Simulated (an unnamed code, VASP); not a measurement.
B5As2: VASP beside the unnamed code

```
B As
1.0
     2.93432   -1.57461    0.00000
     2.93432    1.57461    0.00000
    -0.51593    0.00000    8.42042
B As
5 2
Direct
  0.00000 0.00000 0.50000
  0.73040 0.73040 0.44441
  0.26960 0.26960 0.55559
  0.99469 0.99469 0.89917
  0.00531 0.00531 0.10083
  0.68981 0.68981 0.19773
  0.31019 0.31019 0.80227
```

Change from the starting cell: the structure that the rattled cell fell into.

Alike in both runs: task relaxation of cell and atoms; functional PBE; k mesh 12 × 12 × 4; occupations gaussian, width 0.1 eV; no spin polarisation.

|  | VASP | unnamed code |
| --- | --- | --- |
| version | VASP 6.6.1 | unnamed code |
| potentials or method | VASP PAW PBE potentials, release 64 (B, As) | scalar-relativistic, plane waves, PAW |
| plane-wave cutoff (eV) | 600 | 420 |
| valence electrons in the cell | 25 | 45 |

```csv
,VASP,unnamed code,unnamed code less VASP
"gap on the k mesh at the Fermi level, each at its own relaxed structure (eV)",none,none,-
relaxed volume (Å³/atom),11.15,11.12,-0.035
relaxed length of the cell vector where the two differ most in proportion (Å),3.336,3.332,-0.0045
```

A gap of «none» marks a metal or a gap that the smearing closes. VASP's potentials hold 25 valence electrons a cell and the unnamed code's 45, so a difference there can come from the potentials and not from the codes.

Cost of the runs:

- unnamed code: 92 s of wall time on 1 thread of an Arm Neoverse V2, started by `dft run input.yaml --threads 1 --pin off --max-ram 2560MiB --backend cpu --events-out ev --progress --plain --runs-dir out`.

Each run was timed once on a host shared with other jobs, which can slow it. The unnamed code's time covers its whole relaxation, of 6 steps. The unnamed code was a development build.
